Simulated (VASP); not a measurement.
Wanted: the native input for a VASP 6.6.1 run.

```
Task                   : single point
Functional             : PBE
Potentials or basis    : VASP PAW PBE potentials, release 64 (Cu)
Cutoff                 : 520 eV
k mesh                 : 20 × 20 × 12
Occupations            : gaussian, width 0.15 eV
Spin                   : no spin polarisation
Dipole correction      : no
Further INCAR settings : ALGO = Fast; EDIFF = 1e-06; NBANDS = 18
```

The structure of Cu lies in POSCAR:

```
Cu
1.0
   -1.4732621048      1.4732621048      1.3819816208
    1.4732621048     -1.4732621048      1.3819816208
    2.9465242096      2.9465242096      0.0000000000
Cu
2
Direct
   -0.0194286231     -0.0194286231      0.0000000000
    0.5194286231      0.5194286231      0.5000000000
```

This cell differs from its parent crystal: atoms displaced along a vibrational mode.

The input as run:

INCAR

```
SYSTEM = Cu
PREC = Accurate
ENCUT = 520
EDIFF = 1E-6
ISMEAR = 0
SIGMA = 0.15
LREAL = .FALSE.
LASPH = .TRUE.
NELM = 60
ALGO = Fast
ISIF = 2
LWAVE = .FALSE.
LCHARG = .FALSE.
GGA = PE
NBANDS = 18
```

KPOINTS

```
Automatic mesh
0
G
  20 20 12
  0 0 0
```

Potentials or basis: VASP PAW PBE potentials, release 64 (Cu).

Command:

```bash
$ cat potpaw_PBE.64/Cu/POTCAR > POTCAR
$ mpirun -np 1 vasp_std > vasp.out
```

Results of the run:

- Pressure: 1.7 GPa
- Largest force: 0.309 eV/Å
- Band gap on the k mesh: zero (bands 11 and 12 overlap by 6.38 eV)

Caveat: the cell differs from its parent crystal (atoms displaced along a vibrational mode).

Wall time 4.1 min on 1 thread of AMD EPYC 7R13 Processor (Zen 3), with other jobs on the host, peak memory 0.33 GiB.
